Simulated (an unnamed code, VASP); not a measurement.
# Two plane-wave programs on Fe

Contents of INCAR:

```
  PREC = Accurate
  ENCUT = 520
  EDIFF = 1E-6
  ISMEAR = -1
  SIGMA = 0.1
  LREAL = False
  LASPH = True
  NELM = 150
  ALGO = Normal
  ISIF = 2
  LWAVE = False
  LCHARG = False
  ISPIN = 2
  MAGMOM = 2.5 2.5 2.5 2.5 2.5 2.5 2.5
  LORBIT = 11
  LMAXMIX = 4
  LDIPOL = True
  IDIPOL = 3
  DIPOL = 0.5 0.5 0.500
  GGA = PE
  NBANDS = 41
  KPAR = 2
```

KPOINTS

```
regular mesh
0
Gamma
  11 11 1
```

File POSCAR:

```
Fe
1.0
    4.0041382862      0.0000000000      0.0000000000
   -2.0020691431      3.4676854761      0.0000000000
    0.0000000000      0.0000000000     20.9040000000
Fe
7
Direct
    0.0000000000      0.0000000000      0.3827007311
    0.3333333340      0.6666666660      0.4218004874
    0.6666666670      0.3333333330      0.4609002436
    0.0000000000      0.0000000000      0.4999999998
    0.3333333340      0.6666666660      0.5390997564
    0.6666666670      0.3333333330      0.5781995126
    0.0000000000      0.0000000000      0.6172992689
```

Input for the unnamed code:

```yaml
crystal:
  lattice:
    - [4.0041382862, 0.0, 0.0]
    - [-2.0020691431, 3.4676854761, 0.0]
    - [0.0, 0.0, 20.904]
  atoms:
    - { symbol: Fe, position: [0.0, 0.0, 0.3827007311], spin: 2.5 }
    - { symbol: Fe, position: [0.333333334, 0.666666666, 0.4218004874], spin: 2.5 }
    - { symbol: Fe, position: [0.666666667, 0.333333333, 0.4609002436], spin: 2.5 }
    - { symbol: Fe, position: [0.0, 0.0, 0.4999999998], spin: 2.5 }
    - { symbol: Fe, position: [0.333333334, 0.666666666, 0.5390997564], spin: 2.5 }
    - { symbol: Fe, position: [0.666666667, 0.333333333, 0.5781995126], spin: 2.5 }
    - { symbol: Fe, position: [0.0, 0.0, 0.6172992689], spin: 2.5 }
magnetization:
  spin_polarized: true
kpoints:
  mp_grid: { grid: [11, 11, 1] }
scf:
  occupations: { method: fermi_dirac, width: 0.1 }
hamiltonian:
  xc: pbe
  pseudopotentials: { kind: paw }
output:
  forces: true
  stress: true
  eigenvalues: true
  populations: true
efield:
  axis: 3
  amplitude: 0
  dipole_correction: true
```

Alike in both runs: task single point; functional PBE; k mesh 11 × 11 × 1; occupations fermi-dirac, width 0.1 eV; collinear spin.

```csv
,VASP,unnamed code
version,VASP 6.6.1,unnamed code
potentials or method,"VASP PAW PBE potentials, release 64 (Fe)","PAW with the unnamed code's default frozen-core files, scalar-relativistic"
plane-wave cutoff (eV),520,420
valence electrons in the cell,56,112
```

|  | VASP | unnamed code | unnamed code less VASP |
| --- | --- | --- | --- |
| rms of the force components (eV/Å) | 0.271 | 0.275 | +0.0044 |
| net moment per atom (μB) | 2.62 | 2.60 | -0.015 |
| size of the moment on the site where the two differ most (μB) | 2.88 | 2.86 | -0.025 |

Site moments also hang on the region over which each program counts them. Atom by atom the forces differ by 0.008 eV/Å (rms over components). VASP's potentials hold 56 valence electrons a cell and the unnamed code's 112, so a difference there can come from the potentials and not from the codes.

Cost of the runs:

- unnamed code: 26 s of wall time on 4 threads of an Intel Xeon Platinum 8488C (Sapphire Rapids), started by `dft run input.yaml --threads 4 --pin off --max-ram 12288MiB --backend cpu --events-out ev --progress --plain --runs-dir out`.

Each run was timed once on a shared host, so it is rough. A time includes anything else that the run computed. The unnamed code was a development build. These times show the scale of the cost.
